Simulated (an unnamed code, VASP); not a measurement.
**ScAl2 in VASP and in the unnamed code**

INCAR

```
PREC = Accurate
ENCUT = 520
EDIFF = 1E-6
ISMEAR = 0
SIGMA = 0.1
LREAL = False
LASPH = True
NELM = 80
ALGO = Fast
ISIF = 2
LWAVE = False
LCHARG = False
GGA = PS
NBANDS = 26
```

The input KPOINTS:

```
regular mesh
0
Gamma
  12 12 12
```

The input POSCAR:

```
ScAl2
1.0
    0.0000000000      3.7776526849      3.7776526849
    3.7776526849      0.0000000000      3.7776526849
    3.7776526849      3.7776526849      0.0000000000
Sc Al
2 4
Direct
    0.5000000000      0.5000000000      0.5000000000
    0.7500000000      0.7500000000      0.7500000000
    0.1250000000      0.1250000000      0.1250000000
    0.6250000000      0.1250000000      0.1250000000
    0.1250000000      0.6250000000      0.1250000000
    0.1250000000      0.1250000000      0.6250000000
```

Input for the unnamed code:

```yaml
crystal:
  lattice:
    - [0.0, 3.7776526849, 3.7776526849]
    - [3.7776526849, 0.0, 3.7776526849]
    - [3.7776526849, 3.7776526849, 0.0]
  atoms:
    - { symbol: Sc, position: [0.5, 0.5, 0.5] }
    - { symbol: Sc, position: [0.75, 0.75, 0.75] }
    - { symbol: Al, position: [0.125, 0.125, 0.125] }
    - { symbol: Al, position: [0.625, 0.125, 0.125] }
    - { symbol: Al, position: [0.125, 0.625, 0.125] }
    - { symbol: Al, position: [0.125, 0.125, 0.625] }
basis:
  ecutwfc: 420
kpoints:
  mp_grid: { grid: [12, 12, 12] }
hamiltonian:
  xc: pbesol
scf:
  occupations: { method: gaussian, width: 0.1 }
output:
  forces: true
  stress: true
  eigenvalues: true
  write_density: true
  write_potential: true
  elf: true
  volumetric_format: npy
```

Alike in both runs: task single point; functional PBEsol; k mesh 12 × 12 × 12; occupations gaussian, width 0.1 eV; no spin polarisation.

|  | VASP | unnamed code |
| --- | --- | --- |
| version | VASP 6.6.1 | unnamed code |
| potentials or method | VASP PAW PBE potentials, release 64 (Sc_sv, Al) | scalar-relativistic, plane waves, PAW |
| plane-wave cutoff (eV) | 520 | 420 |
| valence electrons in the cell | 34 | 34 |

```tsv
	VASP	unnamed code	unnamed code less VASP
gap on the k mesh at the Fermi level (eV)	none	none	-
pressure (GPa)	-1.0	-1.0	-0.06
```

VASP's potentials were made for PBE, not for PBEsol. A gap of «none» marks a metal or a gap that the smearing closes.

How long it took:

|  | VASP | unnamed code |
| --- | --- | --- |
| wall time | not given | 30 s |
| run on | 1 core | 1 thread |
| processor | Intel Xeon 6975P-C (Granite Rapids) | Intel Xeon at 2.5 GHz (Skylake/Cascade Lake) |
| launch command | `mpirun -np 1 vasp_std > vasp.out` | `dft run input.yaml --threads 1 --pin off --max-ram 2560MiB --backend cpu --events-out ev --progress --plain --runs-dir out` |

Each time is that of a single run on a shared host, so it is rough. A time includes anything else that the run computed. The unnamed code was a development build.
